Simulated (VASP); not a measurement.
# AlAu (R3m) in VASP: notebook, part 2 of 2

VASP 6.6.1. The steps go on from the part before.

## (4) Single point, r2SCAN (shortest bond scaled by 0.7)

Input file POSCAR:

```
AlAu
1.0
    3.2239420000      0.0000000000      0.0000000000
    0.0000000000      3.2239420000      0.0000000000
    0.0000000000      0.0000000000      3.2239420000
Al Au
1 1
Direct
   -0.0750000000     -0.0750000000     -0.0750000000
    0.5750000000      0.5750000000      0.5750000000
```

Input file INCAR.step1:

```
SYSTEM = AlAu
PREC = Accurate
ENCUT = 550
ISMEAR = -1
SIGMA = 0.05
LREAL = .False.
LASPH = .True.
NELM = 120
NBANDS = 14
GGA = PE
ALGO = Normal
EDIFF = 1E-5
LWAVE = .True.
LCHARG = .False.
GGA_COMPAT = .False.
```

Input file INCAR.step2:

```
SYSTEM = AlAu
PREC = Accurate
ENCUT = 550
EDIFF = 1E-6
ISMEAR = -1
SIGMA = 0.05
LREAL = .False.
LASPH = .True.
NELM = 120
ALGO = Normal
ISIF = 2
LWAVE = .False.
LCHARG = .True.
METAGGA = R2SCAN
LMIXTAU = .True.
LELF = .True.
LVHAR = .True.
NBANDS = 14
ISTART = 1
GGA_COMPAT = .False.
```

Input file KPOINTS:

```
regular mesh
0
Gamma
  9 9 9
  0 0 0
```

Potentials or basis: VASP PAW PBE potentials, release 64 (Al, Au).

Started as:

```
> cat potpaw_PBE.64/Al/POTCAR potpaw_PBE.64/Au/POTCAR > POTCAR
> cp INCAR.step1 INCAR
> mpirun -np 1 vasp_std > vasp.out
> cp INCAR.step2 INCAR
> mpirun -np 1 vasp_std > vasp.out
```

OUTCAR:

```text
SYSTEM = AlAu
   PREC = Accurate
   ENCUT = 550
   EDIFF = 1E-6
   ISMEAR = -1
   LREAL = .False.
   LASPH = .True.
   NELM = 120
   ISIF = 2
   METAGGA = R2SCAN
   ISTART = 1

 ion  position               nearest neighbor table
   1  0.925  0.925  0.925-   2 1.95   2 2.63   2 2.63   2 2.63   2 3.17   2 3.17   2 3.17
   2  0.575  0.575  0.575-   1 1.95   1 2.63   1 2.63   1 2.63   1 3.17   1 3.17   1 3.17

  LATTYP: Found a simple cubic cell.
 ALAT       =     3.2239420000

  Lattice vectors:

[... 595 lines left out ...]
------------------------ aborting loop because EDIFF is reached ----------------------------------------

  FORCE on cell =-STRESS in cart. coord.  units (eV):
  Direction    XX          YY          ZZ          XY          YZ          ZX
  --------------------------------------------------------------------------------------
  -------------------------------------------------------------------------------------
  Total        7.0913755      7.0913755      7.0913755      6.9004017      6.9004017      6.9004017
  in kB      339.0622216    339.0622216    339.0622216    329.9311314    329.9311314    329.9311314
  external PRESSURE =     339.0622216 kB  Pullay stress =       0.0000000 kB

 VOLUME and BASIS-vectors are now :
 -----------------------------------------------------------------------------
  energy-cutoff  :      550.00
  volume of cell :       33.51
      direct lattice vectors                 reciprocal lattice vectors
     3.223942000  0.000000000  0.000000000     0.310179277  0.000000000  0.000000000
     0.000000000  3.223942000  0.000000000     0.000000000  0.310179277  0.000000000
     0.000000000  0.000000000  3.223942000     0.000000000  0.000000000  0.310179277

 POSITION                                       TOTAL-FORCE (eV/Angst)
 -----------------------------------------------------------------------------------
      2.98215      2.98215      2.98215         5.813736      5.813736      5.813736
      1.85377      1.85377      1.85377        -5.813736     -5.813736     -5.813736
 -----------------------------------------------------------------------------------
    total drift:                               -0.000102     -0.000102     -0.000102

  FREE ENERGIE OF THE ION-ELECTRON SYSTEM (eV)
  ---------------------------------------------------
  free  energy   TOTEN  =       -55.6460963389 eV

  energy  without entropy=      -55.6408206060  energy(sigma->0) =      -55.64345847
```

OUTCAR.step1:

```text
SYSTEM = AlAu
   PREC = Accurate
   ENCUT = 550
   ISMEAR = -1
   LREAL = .False.
   LASPH = .True.
[... 629 lines left out ...]
      2.98215      2.98215      2.98215         5.963286      5.963286      5.963286
      1.85377      1.85377      1.85377        -5.963286     -5.963286     -5.963286
 -----------------------------------------------------------------------------------
    total drift:                               -0.000911     -0.000911     -0.000910

  FREE ENERGIE OF THE ION-ELECTRON SYSTEM (eV)
  ---------------------------------------------------
  free  energy   TOTEN  =        -5.2476929344 eV

  energy  without entropy=       -5.2413520819  energy(sigma->0) =       -5.24452251
```

OSZICAR.step1:

```text
N       E                     dE             d eps       ncg     rms          rms(c)
DAV:   1     0.614888208820E+02    0.61489E+02   -0.66622E+03  2380   0.926E+02
DAV:   2    -0.492042300380E+01   -0.66409E+02   -0.61537E+02  2896   0.187E+02
DAV:   3    -0.619492635267E+01   -0.12745E+01   -0.12713E+01  3052   0.251E+01
DAV:   4    -0.620325536469E+01   -0.83290E-02   -0.83286E-02  2818   0.243E+00
DAV:   5    -0.620337624814E+01   -0.12088E-03   -0.12088E-03  3154   0.303E-01    0.923E+00
DAV:   6    -0.532805230789E+01    0.87532E+00   -0.26387E+00  2566   0.143E+01    0.476E+00
DAV:   7    -0.526690023350E+01    0.61152E-01   -0.12826E-01  2884   0.249E+00    0.234E+00
DAV:   8    -0.524876374706E+01    0.18136E-01   -0.12782E-02  2902   0.734E-01    0.556E-01
DAV:   9    -0.524771560219E+01    0.10481E-02   -0.12698E-03  2680   0.226E-01    0.104E-01
DAV:  10    -0.524769476203E+01    0.20840E-04   -0.13689E-04  2944   0.722E-02    0.329E-02
DAV:  11    -0.524769293439E+01    0.18276E-05   -0.22318E-05  2188   0.288E-02
   1 F= -.52476929E+01 E0= -.52445225E+01  d E =-.634085E-02
```

Run time: 2.3 min. Hardware: 1 thread of Intel Xeon Platinum 8259CL at 2.50GHz (Skylake/Cascade Lake), shared host; peak memory 0.19 GiB.

What came out:

```
Free energy            : -55.6461 eV
Pressure               : 33.9 GPa
Largest force          : 10.070 eV/Å
Band gap on the k mesh : zero (bands 7 and 8 overlap by 4.87 eV)
```

Forces on the atoms (eV/Å):
```
Al   5.814  5.814  5.814
Au  -5.814 -5.814 -5.814
```

Levels at points of the mesh, in eV from the Fermi level:
| k point | band 5 | band 6 | band 7 | band 8 | band 9 | band 10 |
| --- | --- | --- | --- | --- | --- | --- |
| (0.00, 0.00, 0.00) | -5.55 | -5.55 | 3.51 | 3.51 | 4.29 | 6.66 |

Caveat: the cell differs from its parent crystal (shortest bond scaled by 0.7); the cell stands under pressure; the PAW data sets were made with another functional, which shifts forces and pressure a little; spin-orbit coupling is left out, which moves the levels of the heavy elements.

## (5) Single point, r2SCAN (shortest bond scaled by 0.64)

Input file POSCAR:

```
AlAu
1.0
    3.2239420000      0.0000000000      0.0000000000
    0.0000000000      3.2239420000      0.0000000000
    0.0000000000      0.0000000000      3.2239420000
Al Au
1 1
Direct
   -0.0900000000     -0.0900000000     -0.0900000000
    0.5900000000      0.5900000000      0.5900000000
```

Input file INCAR.step1:

```
SYSTEM = AlAu
ALGO = Normal
EDIFF = 1E-5
ENCUT = 550
GGA = PE
GGA_COMPAT = .FALSE.
ISMEAR = -1
LASPH = .TRUE.
LCHARG = .FALSE.
LREAL = .FALSE.
LWAVE = .TRUE.
NBANDS = 14
NELM = 120
PREC = Accurate
SIGMA = 0.05
```

Input file INCAR.step2:

```
SYSTEM = AlAu
ALGO = Normal
EDIFF = 1E-6
ENCUT = 550
GGA_COMPAT = .FALSE.
ISIF = 2
ISMEAR = -1
ISTART = 1
LASPH = .TRUE.
LCHARG = .FALSE.
LMIXTAU = .TRUE.
LREAL = .FALSE.
LWAVE = .FALSE.
METAGGA = R2SCAN
NBANDS = 14
NELM = 120
PREC = Accurate
SIGMA = 0.05
```

Input file KPOINTS:

```
k-points
0
G
  9 9 9
  0 0 0
```

Started as:

```
> cat potpaw_PBE.64/Al/POTCAR potpaw_PBE.64/Au/POTCAR > POTCAR
> cp INCAR.step1 INCAR
> mpirun -np 1 vasp_std > vasp.out
> cp INCAR.step2 INCAR
> mpirun -np 1 vasp_std > vasp.out
```

Wall time 2.3 min (1 thread of Intel Xeon Platinum 8259CL at 2.50GHz (Skylake/Cascade Lake), shared host); peak memory 0.19 GiB.

The run converged. Its results:

| Property | Result |
| --- | --- |
| Free energy | -53.2483 eV |
| Pressure | 60.1 GPa |
| Largest force | 19.417 eV/Å |
| Band gap on the k mesh | zero (bands 7 and 8 overlap by 5.25 eV) |

Forces in eV/Å, atoms in the order of the input:
```
Al   11.210  11.210  11.210
Au  -11.210 -11.210 -11.210
```

Stress tensor (GPa, compression positive):
```
60.11 57.09 57.09
57.09 60.11 57.09
57.09 57.09 60.11
```

Levels at points of the mesh, in eV from the Fermi level:
```csv
k point,band 4,band 5,band 6,band 7,band 8,band 9,band 10,band 11
"(0.00, 0.00, 0.00)",-7.16,-5.88,-5.88,3.67,3.67,4.81,6.57,7.97
```

Caveat: the cell differs from its parent crystal (shortest bond scaled by 0.64); atoms lie so close that the PAW spheres overlap strongly, which falsifies energies and pressures; the cell stands under pressure; the PAW data sets were made with another functional, which shifts forces and pressure a little; spin-orbit coupling is left out, which moves the levels of the heavy elements.

## (6) The runs side by side

```tsv
cell	gap on the mesh (eV)	pressure (GPa)	largest force (eV/Å)
as given, shortest bond scaled by 1.1	none	-2.1	0.64
as given, shortest bond scaled by 0.94	none	-4.1	0.29
as given, shortest bond scaled by 0.7	none	33.9	10.07
as given, shortest bond scaled by 0.64	none	60.1	19.42
```

Alike in all rows: task single point; level r2SCAN; potentials or basis VASP PAW PBE potentials, release 64 (Al, Au); no spin polarisation; k mesh 9 × 9 × 9; cutoff (eV) 550; smearing fermi-dirac 0.05 eV.

Caveats: the PAW data sets were made with another functional, which shifts forces and pressure a little; spin-orbit coupling is left out, which moves the levels of the heavy elements; the cell stands under pressure (at least some runs); the cell stands under tension (at least some runs); atoms lie so close that the PAW spheres overlap strongly, which falsifies energies and pressures (at least some runs).

Absolute energies hang on the potentials; compare differences alone.
